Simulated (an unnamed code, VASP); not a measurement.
## Y3LuO2 in VASP and in the unnamed code

INCAR

```
PREC = Accurate
ENCUT = 600
EDIFF = 1E-7
ISMEAR = 0
SIGMA = 0.1
LREAL = F
LASPH = T
NELM = 100
ALGO = Normal
ISIF = 3
LWAVE = F
LCHARG = F
GGA = PE
IBRION = 2
NSW = 90
EDIFFG = -0.04
```

KPOINTS

```
Automatic mesh
0
Gamma
  6 6 4
```

Contents of POSCAR:

```
Y3LuO2
1.0
    5.1540266100      0.0000000000      0.0000000000
   -2.5770133000      4.4635179700      0.0000000000
    0.0000000000      0.0000000000      4.8740038800
Y Lu O
3 1 2
Direct
    0.5000000000      0.0000000000      0.5000000000
    0.0000000000      0.5000000000      0.5000000000
    0.5000000000      0.5000000000      0.5000000000
    0.0000000000      0.0000000000      0.5000000000
    0.0000000000      0.0000000000      0.1207402200
    0.0000000000      0.0000000000      0.8792597800
```

Input for the unnamed code:

```yaml
crystal:
  lattice:
    - [5.15402661, 0.0, 0.0]
    - [-2.5770133, 4.46351797, 0.0]
    - [0.0, 0.0, 4.87400388]
  atoms:
    - { symbol: "Y", position: [0.5, 0.0, 0.5] }
    - { symbol: "Y", position: [0.0, 0.5, 0.5] }
    - { symbol: "Y", position: [0.5, 0.5, 0.5] }
    - { symbol: Lu, position: [0.0, 0.0, 0.5] }
    - { symbol: O, position: [0.0, 0.0, 0.12074022] }
    - { symbol: O, position: [0.0, 0.0, 0.87925978] }
basis:
  ecutwfc: 420
kpoints:
  mp_grid: { grid: [6, 6, 4] }
hamiltonian:
  xc: pbe
scf:
  occupations: { method: gaussian, width: 0.1 }
  lower_state_search: "off"
output:
  forces: true
  stress: true
  eigenvalues: true
relax:
  adjacent_minimum: "off"
  f_tol: 0.04
  max_steps: 70
  cell: { stress_tol: 0.4 }
```

Alike in both runs: task relaxation of cell and atoms; functional PBE; k mesh 6 × 6 × 4; occupations gaussian, width 0.1 eV; no spin polarisation.

|  | VASP | unnamed code |
| --- | --- | --- |
| version | VASP 6.6.1 | unnamed code |
| potentials or method | VASP PAW PBE potentials, release 64 (Y_sv, Lu, O), cutoff 600 eV | scalar-relativistic, plane waves, PAW |
| valence electrons in the cell | 70 | 70 |

```tsv
	VASP	unnamed code	unnamed code less VASP
gap on the k mesh at the Fermi level, each at its own relaxed structure (eV)	none	none	-
relaxed volume (Å³/atom)	36.98	36.79	-0.191
relaxed length of the cell vector where the two differ most in proportion (Å)	5.897	5.334	-0.5629
```

A gap of «none» marks a metal or a gap that the smearing closes. One of these differences is far larger than is usual between the two programs; its cause wasn't traced.

Spin-orbit coupling is off throughout. Noted on VASP's run: the standard files for N, O and F lose accuracy on very short bonds; the volume moved by over 15 %.

Time and hardware:

|  | VASP | unnamed code |
| --- | --- | --- |
| wall time | not given | 82 s |
| run on | 1 core | 1 thread |
| processor | Intel Xeon 6975P-C (Granite Rapids) | Intel Xeon Gold 6455B (Sapphire Rapids) |
| launch command | `mpirun -np 1 vasp_std > vasp.out` | `dft run input.yaml --threads 1 --pin off --max-ram 2560MiB --backend cpu --events-out ev --progress --plain --runs-dir out` |

Each time is that of a single run on a shared host, so it is rough. The unnamed code's time covers its whole relaxation, of 14 steps. The unnamed code was a development build. These times show the scale of the cost.
